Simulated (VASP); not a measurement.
## B2Se: single point with PBE

The system is B2Se.

```
B Se
1.0
     2.99279    0.00000    0.00000
    -1.49640    2.59184    0.00000
     0.00000    0.00000   10.81836
B Se
4 2
Cartesian
  0.0000 1.7279 1.6304
  1.4964 0.8639 7.0396
  0.0000 0.0000 1.4726
  0.0000 0.0000 6.8818
  0.0000 1.7279 3.6585
  1.4964 0.8639 9.0676
```

```yaml
Program: VASP 6.6.1
Task: single point
Functional: PBE
Potentials_or_basis: VASP PAW PBE potentials, release 64 (B, Se)
Cutoff: 500 eV
k_mesh: 6 × 6 × 2
Occupations: gaussian, width 0.1 eV
Spin: no spin polarisation
```

The pressure is 0.2 GPa. The largest force is 0.041 eV/Å. The band gap on the k mesh is zero (bands 12 and 13 overlap by 4.66 eV).

Forces on the atoms (eV/Å):
```
B    0.000  0.000 -0.041
B    0.000  0.000 -0.041
B    0.000  0.000  0.009
B    0.000  0.000  0.009
Se   0.000  0.000  0.032
Se   0.000  0.000  0.032
```

Stress tensor (GPa, compression positive):
```
-0.01  0.00  0.00
 0.00 -0.01  0.00
 0.00  0.00  0.50
```

Levels at points of the mesh, in eV from the Fermi level:
```tsv
k point	band 10	band 11	band 12	band 13	band 14	band 15
(0.00, 0.00, 0.00)	0.93	0.93	3.35	3.35	3.39	3.39
(0.50, 0.00, 0.00)	-1.80	-1.61	-1.51	1.19	1.42	2.26
(0.00, 0.00, 0.50)	0.93	2.02	2.02	3.37	3.37	3.37
(0.50, 0.00, 0.50)	-1.90	-1.56	-1.56	1.31	1.31	2.29
```

Wall time 20 s on 1 thread of Intel(R) Xeon(R) Processor (Emerald Rapids), on a shared host, peak memory 0.2 GiB.

Caveat: the k points lie up to 0.40 Å⁻¹ apart, too coarse for converged energies and pressures of a metal; this functional lacks dispersion, which binds layers or chains, so the pressure and a relaxed spacing across them are unreliable.
